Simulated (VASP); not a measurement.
# Be2S (P4/nmm) in VASP: single point with PBE

Aim: the single point of Be2S with PBE.

Program: VASP 6.6.1. These are calculated values, not measurements. Logs are shortened: lines on timing, memory, paths and dates and some standing lists are left out, and cuts for length are marked.

### Step 1. The cell of the first run

It takes space group P4/nmm (No. 129, tetragonal). The conventional cell has a = 3.089 Å, b = 3.089 Å, c = 7.698 Å, α = 90.00°, β = 90.00°, γ = 90.00°. Within 2.9 Å of Be (site symmetry -4m2) lie 8 Be at 2.18 to 2.38 Å and 4 S at 2.79 Å. Within 3.1 Å of Be (site symmetry 4mm) lie 4 S at 2.24 Å and 8 Be at 2.38 to 3.09 Å. Within 3.1 Å of S (site symmetry 4mm) lie 8 Be at 2.24 to 2.79 Å and 4 S at 3.09 Å.

### Step 2. Single point, PBE

The input, INCAR:

```
  PREC = Accurate
  ENCUT = 600
  EDIFF = 1E-6
  ISMEAR = 0
  SIGMA = 0.2
  LREAL = F
  LASPH = T
  NELM = 120
  ALGO = Normal
  ISIF = 2
  LWAVE = F
  LCHARG = T
  GGA = PE
  LELF = T
  LVHAR = T
  NBANDS = 19
  GGA_COMPAT = F
```

The input, KPOINTS:

```
Automatic mesh
0
Gamma
  5 5 3
```

The input, POSCAR:

```
Be2S
1.0
    3.0889351030      0.0000000000      0.0000000000
    0.0000000000      3.0889351030      0.0000000000
    0.0000000000      0.0000000000      7.6976183931
Be S
4 2
Direct
    0.5000000000      0.5000000000      0.0000000000
    0.0000000000      0.5000000000      0.2354212882
    0.0000000000      0.0000000000      0.0000000000
    0.5000000000      0.0000000000      0.7645787118
    0.5000000000      0.0000000000      0.3015519969
    0.0000000000      0.5000000000      0.6984480031
```

Potentials or basis: VASP PAW PBE potentials, release 64 (Be, S).

Run with:

```bash
$ cat potpaw_PBE.64/Be/POTCAR potpaw_PBE.64/S/POTCAR > POTCAR
$ mpirun -np 1 vasp_std > vasp.out
```

OUTCAR:

```text
PREC = Accurate
   ENCUT = 600
   EDIFF = 1E-6
   ISMEAR = 0
   LREAL = F
   LASPH = T
   NELM = 120
   ISIF = 2
   GGA = PE

 ion  position               nearest neighbor table
   1  0.500  0.500  0.000-   3 2.18   3 2.18   3 2.18   3 2.18   4 2.38   2 2.38   4 2.38   2 2.38

   2  0.000  0.500  0.235-   5 2.24   5 2.24   5 2.24   5 2.24   3 2.38   1 2.38   1 2.38   3 2.38

   3  0.000  0.000  0.000-   1 2.18   1 2.18   1 2.18   1 2.18   2 2.38   4 2.38   4 2.38   2 2.38

   4  0.500  0.000  0.765-   6 2.24   6 2.24   6 2.24   6 2.24   3 2.38   3 2.38   1 2.38   1 2.38

   5  0.500  0.000  0.302-   2 2.24   2 2.24   2 2.24   2 2.24
   6  0.000  0.500  0.698-   4 2.24   4 2.24   4 2.24   4 2.24

  LATTYP: Found a simple tetragonal cell.
 ALAT       =     3.0889351030
 C/A-ratio  =     2.4919974478

  Lattice vectors:

 A1 = (   3.0889351030,   0.0000000000,   0.0000000000)
 A2 = (   0.0000000000,   3.0889351030,   0.0000000000)
 A3 = (   0.0000000000,   0.0000000000,   7.6976183931)

Analysis of symmetry for initial positions (statically):
=====================================================================
 Subroutine PRICEL returns:
 Original cell was already a primitive cell.

 Routine SETGRP: Setting up the symmetry group for a
 simple tetragonal supercell.

 Subroutine GETGRP returns: Found 16 space group operations
 (whereof  8 operations were pure point group operations)
 out of a pool of 16 trial point group operations.

The static configuration has the point symmetry D_2d.
 The point group associated with its full space group is D_4h.

Analysis of symmetry for dynamics (positions and initial velocities):
=====================================================================
 Subroutine PRICEL returns:
 Original cell was already a primitive cell.

 Routine SETGRP: Setting up the symmetry group for a
 simple tetragonal supercell.

 Subroutine GETGRP returns: Found 16 space group operations
 (whereof  8 operations were pure point group operations)
 out of a pool of 16 trial point group operations.

The dynamic configuration has the point symmetry D_2d.
 The point group associated with its full space group is D_4h.

 Subroutine INISYM returns: Found 16 space group operations
 (whereof  8 operations are pure point group operations),
 and found     1 'primitive' translations

----------------------------------------------------------------------------------------

                                     Primitive cell

  volume of cell :      73.4470

  direct lattice vectors                    reciprocal lattice vectors
     3.088935103  0.000000000  0.000000000     0.323736164  0.000000000  0.000000000
     0.000000000  3.088935103  0.000000000     0.000000000  0.323736164  0.000000000
     0.000000000  0.000000000  7.697618393     0.000000000  0.000000000  0.129910311

  length of vectors
     3.088935103  3.088935103  7.697618393     0.323736164  0.323736164  0.129910311

  position of ions in fractional coordinates (direct lattice)
     0.500000000  0.500000000  0.000000000
     0.000000000  0.500000000  0.235421288
     0.000000000  0.000000000  0.000000000
     0.500000000  0.000000000  0.764578712
     0.500000000  0.000000000  0.301551997
     0.000000000  0.500000000  0.698448003

  ion indices of the primitive-cell ions
   primitive index   ion index
                 1           1
                 2           2
                 3           3
                 4           4
                 5           5
                 6           6

----------------------------------------------------------------------------------------

 KPOINTS: Automatic mesh

Automatic generation of k-mesh.
 Grid dimensions read from file:
 generate k-points for:    5    5    3

 Generating k-lattice:

  Cartesian coordinates                     Fractional coordinates (reciprocal lattice)
     0.064747233  0.000000000  0.000000000     0.200000000  0.000000000  0.000000000
     0.000000000  0.064747233  0.000000000     0.000000000  0.200000000  0.000000000
     0.000000000  0.000000000  0.043303437     0.000000000  0.000000000  0.333333333

  Length of vectors
     0.064747233  0.064747233  0.043303437

  Shift w.r.t. Gamma in fractional coordinates (k-lattice)
     0.000000000  0.000000000  0.000000000

 Subroutine IBZKPT returns following result:
 ===========================================

 Found     12 irreducible k-points:

 Following reciprocal coordinates:
            Coordinates               Weight
  0.000000  0.000000  0.000000      1.000000
  0.200000  0.000000  0.000000      4.000000
  0.400000  0.000000  0.000000      4.000000
  0.200000  0.200000  0.000000      4.000000
  0.400000  0.200000  0.000000      8.000000
  0.400000  0.400000  0.000000      4.000000
  0.000000  0.000000  0.333333      2.000000
  0.200000  0.000000  0.333333      8.000000
  0.400000  0.000000  0.333333      8.000000
  0.200000  0.200000  0.333333      8.000000
  0.400000  0.200000  0.333333     16.000000
  0.400000  0.400000  0.333333      8.000000
   k-points           NKPTS =     12   k-points in BZ     NKDIM =     12   number of bands    NBANDS=     19
   number of dos      NEDOS =    301   number of ions     NIONS =      6
   total plane-waves  NPLWV =  50176
   dimension x,y,z NGX =    28 NGY =   28 NGZ =   64
   dimension x,y,z NGXF=    56 NGYF=   56 NGZF=  128
   ions per type =               4   2
   NGX,Y,Z   is equivalent  to a cutoff of  15.07, 15.07, 13.82 a.u.
   NGXF,Y,Z  is equivalent  to a cutoff of  30.14, 30.14, 27.64 a.u.
 SYSTEM =  unknown system
   PREC   = accura    normal or accurate (medium, high low for compatibility)
   ISTART =      0    job   : 0-new  1-cont  2-samecut
   ICHARG =      2    charge: 1-file 2-atom 10-const
   ISPIN  =      1    spin polarized calculation?
   LNONCOLLINEAR =      F non collinear calculations
   LSORBIT =      F    spin-orbit coupling
   LASPH  =      T    aspherical Exc in radial PAW
   ENCUT  =  600.0 eV  44.10 Ry    6.64 a.u.   6.17  6.17 15.37*2*pi/ulx,y,z
   NELM   =    120;   NELMIN=  2; NELMDL= -5     # of ELM steps
   EDIFF  = 0.1E-05   stopping-criterion for ELM
   LREAL  =      F    real-space projection
   EDIFFG = 0.1E-04   stopping-criterion for IOM
   NSW    =      0    number of steps for IOM
   IBRION =     -1    ionic relax: 0-MD 1-quasi-New 2-CG
   NFREE  =      0    steps in history (QN), initial steepest desc. (CG)
   ISIF   =      2    stress and relaxation
   ISYM   =      2    0-nonsym 1-usesym 2-fastsym
   POTIM  = 0.5000    time-step for ionic-motion
   TEBEG  =    0.0;   TEEND  =   0.0 temperature during run
   PSTRESS=    0.0 pullay stress
   NELECT =      20.0000    total number of electrons
   NUPDOWN=      -1.0000    fix difference up-down
   EMIN   =  10.00;   EMAX   =-10.00  energy-range for DOS
   EFERMI =   0.00;   METHOD = LEGACY
   ISMEAR =     0;   SIGMA  =   0.20  broadening in eV -4-tet -1-fermi 0-gaus
   EFERMI_NEDOS =   21; number of points for ismear=-14 and -15
   IALGO  =     38    algorithm
   IMIX   =      4    mixing-type and parameters
     AMIX     =   0.40;   BMIX     =  1.00
     AMIX_MAG =   1.60;   BMIX_MAG =  1.00
  volume/ion in A,a.u.               =      12.24        82.61
  Fermi-wavevector in a.u.,A,eV,Ry     =   1.061109  2.005206 15.319524  1.125953
  Thomas-Fermi vector in A             =   2.196514
   LORBIT       =      0    0 simple, 1 ext, 2 COOP (PROOUT), +10 PAW based schemes
   GGA     = PE    functional components
   LHFCALC =     F    Hartree Fock is set to
   AEXX    =    0.0000 exact exchange contribution
   IVDW    =     0    specifies the selected vdW correction
   LEPSILON=     F    determine dielectric tensor
   LRPA    =     F    only Hartree local field effects (RPA)
 non-spin polarized calculation
 Gauss-broadening in eV      SIGMA  =   0.20
  energy-cutoff  :      600.00
  volume of cell :       73.45
 maximum number of plane-waves:      2479
 NGX is ok and might be reduce to    28

 number of electron      20.0000001 magnetization

 Free energy of the ion-electron system (eV)
  ---------------------------------------------------
  ext. energy  EPLUGINS =         0.00000000
  ---------------------------------------------------
  free energy    TOTEN  =       -22.84865068 eV

  energy without entropy =      -22.83695715  energy(sigma->0) =      -22.84280391

 E-fermi :   6.2173     XC(G=0): -10.0327

 val. band max:        5.5203481976   @ k =   0.2000   0.0000   0.3333
 cond. band min:       6.2636216185   @ k =   0.4000   0.4000   0.3333
 fundamental gap:      0.7432734209
 Fermi energy:         6.2172951683

 k-point     1 :       0.0000    0.0000    0.0000
  band No.  band energies     occupation
      1      -9.0494      2.00000
      2      -8.6119      2.00000
      3      -2.6370      2.00000
      4       0.7866      2.00000
      5       3.4830      2.00000
      6       3.4830      2.00000
[... 11 lines left out ...]
     18      14.2583      0.00000
     19      14.9407      0.00000

 k-point     2 :       0.2000    0.0000    0.0000
  band No.  band energies     occupation
      1      -8.6594      2.00000
      2      -8.2579      2.00000
      3      -2.1789      2.00000
      4       0.7948      2.00000
      5       1.5521      2.00000
      6       1.6188      2.00000
[... 11 lines left out ...]
     18      13.5069      0.00000
     19      14.3619      0.00000

 k-point     3 :       0.4000    0.0000    0.0000
  band No.  band energies     occupation
      1      -7.7705      2.00000
      2      -7.5604      2.00000
      3      -1.5173      2.00000
      4      -1.4532      2.00000
      5      -0.2767      2.00000
      6       1.5707      2.00000
[... 170 lines left out ...]
      1      -7.3119      2.00000
      2      -7.1973      2.00000
      3      -1.3308      2.00000
      4      -1.0532      2.00000
      5       0.3925      2.00000
      6       1.7872      2.00000
[... 11 lines left out ...]
     18      13.3909      0.00000
     19      14.4412      0.00000

 k-point    12 :       0.4000    0.4000    0.3333
  band No.  band energies     occupation
      1      -6.3771      2.00000
      2      -6.3130      2.00000
      3      -0.4657      2.00000
      4      -0.4020      2.00000
      5      -0.2611      2.00000
      6      -0.2193      2.00000
[... 11 lines left out ...]
     18      13.0561      0.00000
     19      15.1206      0.00000

------------------------ aborting loop because EDIFF is reached ----------------------------------------

  FORCE on cell =-STRESS in cart. coord.  units (eV):
  Direction    XX          YY          ZZ          XY          YZ          ZX
  --------------------------------------------------------------------------------------
  -------------------------------------------------------------------------------------
  Total       -0.0228317     -0.0228317      0.0344874      0.0000000      0.0000000      0.0000000
  in kB       -0.4980518     -0.4980518      0.7523114      0.0000000      0.0000000      0.0000000
  external PRESSURE =      -0.0812640 kB  Pullay stress =       0.0000000 kB

 VOLUME and BASIS-vectors are now :
 -----------------------------------------------------------------------------
  energy-cutoff  :      600.00
  volume of cell :       73.45
      direct lattice vectors                 reciprocal lattice vectors
     3.088935103  0.000000000  0.000000000     0.323736164  0.000000000  0.000000000
     0.000000000  3.088935103  0.000000000     0.000000000  0.323736164  0.000000000
     0.000000000  0.000000000  7.697618393     0.000000000  0.000000000  0.129910311

 POSITION                                       TOTAL-FORCE (eV/Angst)
 -----------------------------------------------------------------------------------
      1.54447      1.54447      0.00000         0.000000      0.000000      0.000000
      0.00000      1.54447      1.81218         0.000000      0.000000     -0.001185
      0.00000      0.00000      0.00000         0.000000     -0.000000      0.000000
      1.54447      0.00000      5.88544         0.000000      0.000000      0.001185
      1.54447      0.00000      2.32123        -0.000000      0.000000     -0.036496
      0.00000      1.54447      5.37639         0.000000     -0.000000      0.036496
 -----------------------------------------------------------------------------------
    total drift:                                0.000000     -0.000000      0.000000

  FREE ENERGIE OF THE ION-ELECTRON SYSTEM (eV)
  ---------------------------------------------------
  free  energy   TOTEN  =       -22.8486506767 eV

  energy  without entropy=      -22.8369571482  energy(sigma->0) =      -22.84280391
```

Run time: 26 s. Hardware: 1 thread of Intel Xeon 8481C, shared host; peak memory 0.21 GiB.

What came out:

| Quantity | Value |
| --- | --- |
| Free energy | -22.8487 eV |
| Pressure | 0.0 GPa |
| Largest force | 0.036 eV/Å |
| Band gap on the k mesh | zero (bands 10 and 11 overlap by 1.49 eV) |

Forces in eV/Å, atoms in the order of the input:
```
Be   0.000  0.000  0.000
Be   0.000  0.000 -0.001
Be   0.000  0.000  0.000
Be   0.000  0.000  0.001
S    0.000  0.000 -0.036
S    0.000  0.000  0.036
```

Stress tensor (GPa, compression positive):
```
-0.05  0.00  0.00
 0.00 -0.05  0.00
 0.00  0.00  0.08
```

Caveat: the k points lie up to 0.41 Å⁻¹ apart, too coarse for converged energies and pressures of a metal.

The gap in the log of VASP goes by the Fermi energy; the results here count the filled bands.